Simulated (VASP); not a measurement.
The system is BN (zinc blende type).

```xyz
2
Lattice="0.0000 1.8150 1.8150 1.8150 0.0000 1.8150 1.8150 1.8150 0.0000" Properties=species:S:1:pos:R:3 pbc="T T T"
B     0.0000    0.0000    0.0000
N     0.9075    0.9075    0.9075
```

Program: VASP 6.6.1. Alike in all runs: task single point; potentials or basis VASP PAW PBE potentials, release 64 (B, N); no spin polarisation; cell as given; smearing fermi-dirac 0.02 eV.

Task: Order these runs on this cell by their band gap on the k mesh, lowest first.
A. level PBE; k mesh 6 × 6 × 6; cutoff (eV) 600
B. level HSE06; k mesh 4 × 4 × 4; cutoff (eV) 520; grid for exact exchange (PRECFOCK) Normal; share of exact exchange 0.25; screening parameter 0.2079 1/Å
C. level r2SCAN; k mesh 6 × 6 × 6; cutoff (eV) 660

Result: A (4.44 eV), C (4.96 eV), B (5.78 eV).

Caveats: all runs use coarse meshes.

A k mesh can miss the band edges.

Timing: 3 timed runs behind this (inputs of 2 atoms) took 5.6 to 38 s of wall time each, on one MPI rank of Intel Xeon (Emerald Rapids) or Intel Xeon 8481C. The hosts were shared, so the times are rough.
